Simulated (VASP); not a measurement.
# ZnCd3TeSe3 (P1) in VASP: a series of runs

ZnCd3TeSe3 is run at these levels: PBEsol; tasks: single point.

Program: VASP 6.6.1. These are calculated values, not measurements. Logs are shortened: lines on timing, memory, paths and dates and some standing lists are left out, and cuts for length are marked.

**1. The cell of the first run**

The typed cell holds 8 atoms: a = 4.289 Å, b = 4.289 Å, c = 12.169 Å, α = 90.00°, β = 90.00°, γ = 90.00°.

**2. Single point, PBEsol**

Input file INCAR:

```
SYSTEM = ZnCd3TeSe3
ALGO = Normal
EDIFF = 1E-6
ENCUT = 400
GGA = PS
GGA_COMPAT = .FALSE.
ISIF = 2
ISMEAR = -5
LASPH = .TRUE.
LCHARG = .FALSE.
LREAL = .FALSE.
LWAVE = .FALSE.
NBANDS = 46
NELM = 120
PREC = Accurate
SIGMA = 0.05
```

Input file KPOINTS:

```
Automatic mesh
0
Gamma
  2 2 2
  0.5 0.5 0.5
```

Input file POSCAR:

```
ZnCd3TeSe3
1.0
    3.0329650000      3.0329650000      0.0000000000
   -3.0329650000      3.0329650000      0.0000000000
    0.0000000000      0.0000000000     12.1687940000
Cd Se Te Zn
3 3 1 1
Direct
    0.9694630000      0.0166040000      0.9919140000
    0.9850520000      0.9984950000      0.5018860000
    0.4864770000      0.4782900000      0.2579300000
    0.4837450000      0.0115430000      0.1268240000
    0.5089400000      0.0037170000      0.6191370000
    0.0044320000      0.4961420000      0.3737610000
    0.9731070000      0.5073960000      0.8778320000
    0.4946360000      0.4877250000      0.7552930000
```

Potentials or basis: VASP PAW PBE potentials, release 64 (Cd, Se, Te, Zn).

Command:

```
cat potpaw_PBE.64/Cd/POTCAR potpaw_PBE.64/Se/POTCAR potpaw_PBE.64/Te/POTCAR potpaw_PBE.64/Zn/POTCAR > POTCAR
mpirun -np 1 vasp_std > vasp.out
```

OUTCAR:

```text
SYSTEM = ZnCd3TeSe3
   EDIFF = 1E-6
   ENCUT = 400
   GGA = PS
   ISIF = 2
   ISMEAR = -5
   LASPH = .TRUE.
   LREAL = .FALSE.
   NELM = 120
   PREC = Accurate

 ion  position               nearest neighbor table
   1  0.969  0.017  0.992-   7 2.52   7 2.59   4 2.65   4 2.75
   2  0.985  0.998  0.502-   5 2.49   6 2.64   6 2.66   5 2.66
   3  0.486  0.478  0.258-   6 2.50   4 2.56   6 2.63   4 2.79
   4  0.484  0.012  0.127-   3 2.56   1 2.65   1 2.75   3 2.79
   5  0.509  0.004  0.619-   2 2.49   8 2.66   2 2.66   8 2.77
   6  0.004  0.496  0.374-   3 2.50   3 2.63   2 2.64   2 2.66
   7  0.973  0.507  0.878-   1 2.52   8 2.54   1 2.59   8 2.69
   8  0.495  0.488  0.755-   7 2.54   5 2.66   7 2.69   5 2.77

  LATTYP: Found a simple tetragonal cell.
 ALAT       =     4.2892602372
 C/A-ratio  =     2.8370379336

  Lattice vectors:

 A1 = (   3.0329650000,   3.0329650000,   0.0000000000)
 A2 = (  -3.0329650000,   3.0329650000,   0.0000000000)
 A3 = (   0.0000000000,   0.0000000000,  12.1687940000)

Analysis of symmetry for initial positions (statically):
=====================================================================
 Subroutine PRICEL returns:
 Original cell was already a primitive cell.

 Routine SETGRP: Setting up the symmetry group for a
 simple tetragonal supercell.

 Subroutine GETGRP returns: Found  1 space group operations
 (whereof  1 operations were pure point group operations)
 out of a pool of 16 trial point group operations.

The static configuration has the point symmetry C_1 .

Analysis of symmetry for dynamics (positions and initial velocities):
=====================================================================
 Subroutine PRICEL returns:
 Original cell was already a primitive cell.

 Routine SETGRP: Setting up the symmetry group for a
 simple tetragonal supercell.

 Subroutine GETGRP returns: Found  1 space group operations
 (whereof  1 operations were pure point group operations)
 out of a pool of 16 trial point group operations.

The dynamic configuration has the point symmetry C_1 .

 Subroutine INISYM returns: Found  1 space group operations
 (whereof  1 operations are pure point group operations),
 and found     1 'primitive' translations

----------------------------------------------------------------------------------------

                                     Primitive cell

  volume of cell :     223.8785

  direct lattice vectors                    reciprocal lattice vectors
     3.032965000  3.032965000  0.000000000     0.164855183  0.164855183  0.000000000
    -3.032965000  3.032965000  0.000000000    -0.164855183  0.164855183  0.000000000
     0.000000000  0.000000000 12.168794000     0.000000000  0.000000000  0.082177412

  length of vectors
     4.289260237  4.289260237 12.168794000     0.233140436  0.233140436  0.082177412

  position of ions in fractional coordinates (direct lattice)
     0.969463000  0.016604000  0.991914000
     0.985052000  0.998495000  0.501886000
     0.486477000  0.478290000  0.257930000
     0.483745000  0.011543000  0.126824000
     0.508940000  0.003717000  0.619137000
     0.004432000  0.496142000  0.373761000
     0.973107000  0.507396000  0.877832000
     0.494636000  0.487725000  0.755293000

  ion indices of the primitive-cell ions
   primitive index   ion index
                 1           1
                 2           2
                 3           3
                 4           4
                 5           5
                 6           6
                 7           7
                 8           8

----------------------------------------------------------------------------------------

 KPOINTS: Automatic mesh

Automatic generation of k-mesh.
 Grid dimensions read from file:
 generate k-points for:    2    2    2

 Generating k-lattice:

  Cartesian coordinates                     Fractional coordinates (reciprocal lattice)
     0.082427591  0.082427591  0.000000000     0.500000000  0.000000000  0.000000000
    -0.082427591  0.082427591  0.000000000     0.000000000  0.500000000  0.000000000
     0.000000000  0.000000000  0.041088706     0.000000000  0.000000000  0.500000000

  Length of vectors
     0.116570218  0.116570218  0.041088706

  Shift w.r.t. Gamma in fractional coordinates (k-lattice)
     0.500000000  0.500000000  0.500000000

 TETIRR: Found     12 inequivalent tetrahedra from       48

 Subroutine IBZKPT returns following result:
 ===========================================

 Found      4 irreducible k-points:

 Following reciprocal coordinates:
            Coordinates               Weight
  0.250000  0.250000  0.250000      2.000000
 -0.250000  0.250000  0.250000      2.000000
 -0.250000 -0.250000  0.250000      2.000000
  0.250000 -0.250000  0.250000      2.000000
   k-points           NKPTS =      4   k-points in BZ     NKDIM =      4   number of bands    NBANDS=     46
   number of dos      NEDOS =    301   number of ions     NIONS =      8
   total plane-waves  NPLWV =  62720
   dimension x,y,z NGX =    28 NGY =   28 NGZ =   80
   dimension x,y,z NGXF=    56 NGYF=   56 NGZF=  160
   ions per type =               3   3   1   1
   NGX,Y,Z   is equivalent  to a cutoff of  10.85, 10.85, 10.93 a.u.
   NGXF,Y,Z  is equivalent  to a cutoff of  21.70, 21.70, 21.86 a.u.
 SYSTEM =  ZnCd3TeSe3
   PREC   = accura    normal or accurate (medium, high low for compatibility)
   ISTART =      0    job   : 0-new  1-cont  2-samecut
   ICHARG =      2    charge: 1-file 2-atom 10-const
   ISPIN  =      1    spin polarized calculation?
   LNONCOLLINEAR =      F non collinear calculations
   LSORBIT =      F    spin-orbit coupling
   LASPH  =      T    aspherical Exc in radial PAW
   ENCUT  =  400.0 eV  29.40 Ry    5.42 a.u.   6.99  6.99 19.84*2*pi/ulx,y,z
   NELM   =    120;   NELMIN=  2; NELMDL= -5     # of ELM steps
   EDIFF  = 0.1E-05   stopping-criterion for ELM
   LREAL  =      F    real-space projection
   EDIFFG = 0.1E-04   stopping-criterion for IOM
   NSW    =      0    number of steps for IOM
   IBRION =     -1    ionic relax: 0-MD 1-quasi-New 2-CG
   NFREE  =      0    steps in history (QN), initial steepest desc. (CG)
   ISIF   =      2    stress and relaxation
   ISYM   =      2    0-nonsym 1-usesym 2-fastsym
   POTIM  = 0.5000    time-step for ionic-motion
   TEBEG  =    0.0;   TEEND  =   0.0 temperature during run
   PSTRESS=    0.0 pullay stress
   NELECT =      72.0000    total number of electrons
   NUPDOWN=      -1.0000    fix difference up-down
   EMIN   =  10.00;   EMAX   =-10.00  energy-range for DOS
   EFERMI =   0.00;   METHOD = LEGACY
   ISMEAR =    -5;   SIGMA  =   0.05  broadening in eV -4-tet -1-fermi 0-gaus
   EFERMI_NEDOS =   21; number of points for ismear=-14 and -15
   IALGO  =     38    algorithm
   IMIX   =      4    mixing-type and parameters
     AMIX     =   0.40;   BMIX     =  1.00
     AMIX_MAG =   1.60;   BMIX_MAG =  1.00
  volume/ion in A,a.u.               =      27.98       188.85
  Fermi-wavevector in a.u.,A,eV,Ry     =   1.121626  2.119567 17.116752  1.258046
  Thomas-Fermi vector in A             =   2.258281
   LORBIT       =      0    0 simple, 1 ext, 2 COOP (PROOUT), +10 PAW based schemes
   GGA     = PS    functional components
   LHFCALC =     F    Hartree Fock is set to
   AEXX    =    0.0000 exact exchange contribution
   IVDW    =     0    specifies the selected vdW correction
   LEPSILON=     F    determine dielectric tensor
   LRPA    =     F    only Hartree local field effects (RPA)
 non-spin polarized calculation
 Fermi weights with tetrahedron method with Bloechl corrections
  energy-cutoff  :      400.00
  volume of cell :      223.88
 maximum number of plane-waves:      4063
   NGX = 13   NGY = 13   NGZ = 39

 number of electron      71.9999987 magnetization

 Free energy of the ion-electron system (eV)
  ---------------------------------------------------
  ext. energy  EPLUGINS =         0.00000000
  ---------------------------------------------------
  free energy    TOTEN  =       -24.99003102 eV

  energy without entropy =      -24.99003102  energy(sigma->0) =      -24.99003102

 E-fermi :   0.7716     XC(G=0):  -9.1617

 val. band max:        0.7419978261   @ k =   0.2500  -0.2500   0.2500
 cond. band min:       4.4372279226   @ k =   0.2500   0.2500   0.2500
 fundamental gap:      3.6952300965
 Fermi energy:         0.7715852975

 k-point     1 :       0.2500    0.2500    0.2500
  band No.  band energies     occupation
      1     -11.0502      2.00000
      2     -10.8533      2.00000
      3     -10.6437      2.00000
      4     -10.1672      2.00000
      5      -7.0041      2.00000
      6      -6.7555      2.00000
[... 38 lines left out ...]
     45       7.2816      0.00000
     46       7.4593      0.00000

 k-point     2 :      -0.2500    0.2500    0.2500
  band No.  band energies     occupation
      1     -11.0495      2.00000
      2     -10.8540      2.00000
      3     -10.6437      2.00000
      4     -10.1672      2.00000
      5      -7.0036      2.00000
      6      -6.7610      2.00000
[... 38 lines left out ...]
     45       7.2119      0.00000
     46       7.4306      0.00000

 k-point     3 :      -0.2500   -0.2500    0.2500
  band No.  band energies     occupation
      1     -11.0501      2.00000
      2     -10.8534      2.00000
      3     -10.6436      2.00000
      4     -10.1672      2.00000
      5      -7.0041      2.00000
      6      -6.7558      2.00000
[... 38 lines left out ...]
     45       7.3166      0.00000
     46       7.4806      0.00000

 k-point     4 :       0.2500   -0.2500    0.2500
  band No.  band energies     occupation
      1     -11.0499      2.00000
      2     -10.8531      2.00000
      3     -10.6443      2.00000
      4     -10.1672      2.00000
      5      -7.0036      2.00000
      6      -6.7610      2.00000
[... 38 lines left out ...]
     45       7.3478      0.00000
     46       7.4938      0.00000

------------------------ aborting loop because EDIFF is reached ----------------------------------------

  FORCE on cell =-STRESS in cart. coord.  units (eV):
  Direction    XX          YY          ZZ          XY          YZ          ZX
  --------------------------------------------------------------------------------------
  -------------------------------------------------------------------------------------
  Total       -0.4242512     -0.4007337      2.0798213     -0.9990311     -0.9343850     -0.8787469
  in kB       -3.0361370     -2.8678344     14.8841577     -7.1495260     -6.6868886     -6.2887168
  external PRESSURE =       2.9933954 kB  Pullay stress =       0.0000000 kB

 VOLUME and BASIS-vectors are now :
 -----------------------------------------------------------------------------
  energy-cutoff  :      400.00
  volume of cell :      223.88
      direct lattice vectors                 reciprocal lattice vectors
     3.032965000  3.032965000  0.000000000     0.164855183  0.164855183  0.000000000
    -3.032965000  3.032965000  0.000000000    -0.164855183  0.164855183  0.000000000
     0.000000000  0.000000000 12.168794000     0.000000000  0.000000000  0.082177412

 POSITION                                       TOTAL-FORCE (eV/Angst)
 -----------------------------------------------------------------------------------
      2.88999      2.99071     12.07040         0.466925     -0.240037      2.322509
     -0.04077      6.01603      6.10735         0.529889      0.477397     -0.428093
      0.02483      2.92610      3.13870         0.012918      0.751628     -0.547107
      1.43217      1.50219      1.54330         0.320012     -0.571945     -0.233088
      1.53232      1.55487      7.53415        -0.569251     -0.648511      1.566160
     -1.49134      1.51822      4.54822        -0.521264     -0.321751      0.514367
      1.41249      4.49031     10.68216         0.069499      0.797376     -2.038991
      0.02096      2.97947      9.19100        -0.308728     -0.244157     -1.155757
 -----------------------------------------------------------------------------------
    total drift:                                0.004479      0.000470      0.000672

  FREE ENERGIE OF THE ION-ELECTRON SYSTEM (eV)
  ---------------------------------------------------
  free  energy   TOTEN  =       -24.9900310192 eV

  energy  without entropy=      -24.9900310192  energy(sigma->0) =      -24.99003102
```

It took 29 s on 1 thread of Intel Xeon 8481C, shared host; peak memory 0.25 GiB.

Results:

```
Free energy            : -24.9900 eV
Pressure               : 0.3 GPa
Largest force          : 2.381 eV/Å
Band gap on the k mesh : 3.70 eV (least direct gap 3.73 eV)
```

Forces in eV/Å, atoms in the order of the input:
```
Cd   0.467 -0.240  2.323
Cd   0.530  0.477 -0.428
Cd   0.013  0.752 -0.547
Se   0.320 -0.572 -0.233
Se  -0.569 -0.649  1.566
Se  -0.521 -0.322  0.514
Te   0.069  0.797 -2.039
Zn  -0.309 -0.244 -1.156
```

Levels at points of the mesh, in eV from the valence-band top:
| k point | band 32 | band 33 | band 34 | band 35 | band 36 | band 37 | band 38 | band 39 | band 40 | band 41 |
| --- | --- | --- | --- | --- | --- | --- | --- | --- | --- | --- |
| (0.25, 0.25, 0.25) | -1.22 | -0.59 | -0.47 | -0.26 | -0.07 | 3.70 | 4.08 | 4.46 | 4.77 | 5.28 |

Caveat: the k points lie up to 0.73 Å⁻¹ apart; the PAW data sets were made with another functional, which shifts forces and pressure a little; spin-orbit coupling is left out, which moves the levels of the heavy elements; a shifted mesh leaves out Γ, where band edges can lie.

**3. Single point, PBEsol**

Input file INCAR:

```
PREC = Accurate ; ENCUT = 400
EDIFF = 1E-6 ; ISMEAR = -1
SIGMA = 0.05 ; LREAL = False
LASPH = True ; NELM = 120
ALGO = Normal ; ISIF = 2
LWAVE = False ; LCHARG = False
GGA = PS ; NBANDS = 46
GGA_COMPAT = False
```

Input file KPOINTS:

```
regular mesh
0
Gamma
  4 4 1
```

POSCAR is that of step 2.

Potentials or basis: VASP PAW PBE potentials, release 64 (Cd, Se, Te, Zn).

Command:

```
cat potpaw_PBE.64/Cd/POTCAR potpaw_PBE.64/Se/POTCAR potpaw_PBE.64/Te/POTCAR potpaw_PBE.64/Zn/POTCAR > POTCAR
mpirun -np 1 vasp_std > vasp.out
```

It took 57 s on 1 thread of Intel Xeon 8481C, shared host; peak memory 0.27 GiB.

It converged, with:

```yaml
Free_energy: -23.4888 eV
Pressure: 1.7 GPa
Largest_force: 2.394 eV/Å
Band_gap_on_the_k_mesh: 0.60 eV
```

Forces on the atoms (eV/Å):
```
Cd   0.462 -0.248  2.335
Cd   0.531  0.476 -0.440
Cd   0.021  0.741 -0.558
Se   0.317 -0.563 -0.260
Se  -0.571 -0.639  1.621
Se  -0.522 -0.319  0.523
Te   0.068  0.804 -2.077
Zn  -0.307 -0.253 -1.146
```

Stress tensor (GPa, compression positive):
```
 2.07 -0.70 -0.58
-0.70  2.09 -0.68
-0.58 -0.68  0.95
```

Levels at points of the mesh, in eV from the valence-band top:
```tsv
k point	band 32	band 33	band 34	band 35	band 36	band 37	band 38	band 39	band 40	band 41
(0.00, 0.00, 0.00)	-1.08	-1.05	-0.08	-0.07	0.00	0.60	2.62	2.73	3.21	3.46
(0.50, 0.00, 0.00)	-0.97	-0.88	-0.83	-0.80	-0.61	1.64	2.45	3.55	3.65	5.19
(0.00, 0.50, 0.00)	-0.99	-0.97	-0.82	-0.76	-0.67	1.94	2.07	3.31	3.66	4.92
(0.50, 0.50, 0.00)	-2.38	-2.11	-2.00	-1.99	-1.90	2.21	2.73	3.10	3.39	4.56
```

Caveat: the k points lie up to 0.52 Å⁻¹ apart; semilocal functionals underestimate gaps, and a narrow one can read as zero; the PAW data sets were made with another functional, which shifts forces and pressure a little; spin-orbit coupling is left out, which moves the levels of the heavy elements.

**4. Single point, PBEsol**

Input file INCAR:

```
PREC = Accurate
ENCUT = 400
EDIFF = 1E-6
ISMEAR = 0
SIGMA = 0.05
LREAL = F
LASPH = T
NELM = 120
ALGO = Normal
ISIF = 2
LWAVE = F
LCHARG = F
GGA = PS
NBANDS = 46
GGA_COMPAT = F
```

KPOINTS is that of step 3.

POSCAR is that of step 3.

Command:

```
cat potpaw_PBE.64/Cd/POTCAR potpaw_PBE.64/Se/POTCAR potpaw_PBE.64/Te/POTCAR potpaw_PBE.64/Zn/POTCAR > POTCAR
mpirun -np 1 vasp_std > vasp.out
```

Wall time 63 s (1 thread of Intel Xeon 8481C, shared host); peak memory 0.27 GiB.

Results (log left out):

```
Free energy            : -23.4888 eV
Pressure               : 1.7 GPa
Largest force          : 2.394 eV/Å
Band gap on the k mesh : 0.60 eV
```

Forces in eV/Å, atoms in the order of the input:
```
Cd   0.462 -0.248  2.335
Cd   0.531  0.476 -0.440
Cd   0.021  0.741 -0.558
Se   0.317 -0.563 -0.260
Se  -0.571 -0.639  1.621
Se  -0.522 -0.319  0.523
Te   0.068  0.804 -2.077
Zn  -0.307 -0.253 -1.146
```

Stress tensor (GPa, compression positive):
```
 2.07 -0.70 -0.58
-0.70  2.09 -0.68
-0.58 -0.68  0.95
```

Levels at points of the mesh, in eV from the valence-band top:
```tsv
k point	band 34	band 35	band 36	band 37	band 38	band 39
(0.00, 0.00, 0.00)	-0.08	-0.07	0.00	0.60	2.62	2.73
(0.50, 0.00, 0.00)	-0.83	-0.80	-0.61	1.64	2.45	3.55
(0.00, 0.50, 0.00)	-0.82	-0.76	-0.67	1.94	2.07	3.31
(0.50, 0.50, 0.00)	-2.00	-1.99	-1.90	2.21	2.73	3.10
```

Caveat: the k points lie up to 0.52 Å⁻¹ apart; semilocal functionals underestimate gaps, and a narrow one can read as zero; the PAW data sets were made with another functional, which shifts forces and pressure a little; spin-orbit coupling is left out, which moves the levels of the heavy elements.

**5. Single point, PBEsol**

Input file INCAR:

```
SYSTEM = ZnCd3TeSe3
PREC = Accurate ; ENCUT = 400
EDIFF = 1E-6 ; ISMEAR = -1
SIGMA = 0.05 ; LREAL = .False.
LASPH = .True. ; NELM = 120
ALGO = Normal ; ISIF = 2
LWAVE = .False. ; LCHARG = .False.
GGA = PS ; NBANDS = 46
GGA_COMPAT = .False.
```

Input file KPOINTS:

```
regular mesh
0
Gamma
  4 4 1
  0 0 0
```

POSCAR is that of step 4.

Command:

```
cat potpaw_PBE.64/Cd/POTCAR potpaw_PBE.64/Se/POTCAR potpaw_PBE.64/Te/POTCAR potpaw_PBE.64/Zn/POTCAR > POTCAR
mpirun -np 1 vasp_std > vasp.out
```

Run time: 68 s. Hardware: 1 thread of Intel Xeon 8481C, shared host; peak memory 0.27 GiB.

It converged, with:

* Free energy: -23.4888 eV
* Pressure: 1.7 GPa
* Largest force: 2.394 eV/Å
* Band gap on the k mesh: 0.60 eV

Forces on the atoms (eV/Å):
```
Cd   0.462 -0.248  2.335
Cd   0.531  0.476 -0.440
Cd   0.021  0.741 -0.558
Se   0.317 -0.563 -0.260
Se  -0.571 -0.639  1.621
Se  -0.522 -0.319  0.523
Te   0.068  0.804 -2.077
Zn  -0.307 -0.253 -1.146
```

Stress tensor (GPa, compression positive):
```
 2.07 -0.70 -0.58
-0.70  2.09 -0.68
-0.58 -0.68  0.95
```

Levels at points of the mesh, in eV from the valence-band top:
```
           k point  band 33  band 34  band 35  band 36  band 37  band 38  band 39  band 40
(0.00, 0.00, 0.00)    -1.05    -0.08    -0.07     0.00     0.60     2.62     2.73     3.21
(0.50, 0.00, 0.00)    -0.88    -0.83    -0.80    -0.61     1.64     2.45     3.55     3.65
(0.00, 0.50, 0.00)    -0.97    -0.82    -0.76    -0.67     1.94     2.07     3.31     3.66
(0.50, 0.50, 0.00)    -2.11    -2.00    -1.99    -1.90     2.21     2.73     3.10     3.39
```

Caveat: the k points lie up to 0.52 Å⁻¹ apart; semilocal functionals underestimate gaps, and a narrow one can read as zero; the PAW data sets were made with another functional, which shifts forces and pressure a little; spin-orbit coupling is left out, which moves the levels of the heavy elements.

**6. The runs side by side**

| k mesh | smearing | gap on the mesh (eV) | pressure (GPa) | largest force (eV/Å) |
| --- | --- | --- | --- | --- |
| 2 × 2 × 2, shifted | tetrahedron | 3.70 | 0.3 | 2.38 |
| 4 × 4 × 1 | fermi-dirac 0.05 eV | 0.60 | 1.7 | 2.39 |
| 4 × 4 × 1 | gaussian 0.05 eV | 0.60 | 1.7 | 2.39 |

Alike in all rows: task single point; level PBEsol; potentials or basis VASP PAW PBE potentials, release 64 (Cd, Se, Te, Zn); no spin polarisation; cell as given; cutoff (eV) 400.

Caveats: all runs use coarse meshes; the PAW data sets were made with another functional, which shifts forces and pressure a little; spin-orbit coupling is left out, which moves the levels of the heavy elements; semilocal functionals underestimate gaps, and a narrow one can read as zero (at least some runs); a shifted mesh leaves out Γ, where band edges can lie (at least some runs).

Absolute energies hang on the potentials; compare differences alone.
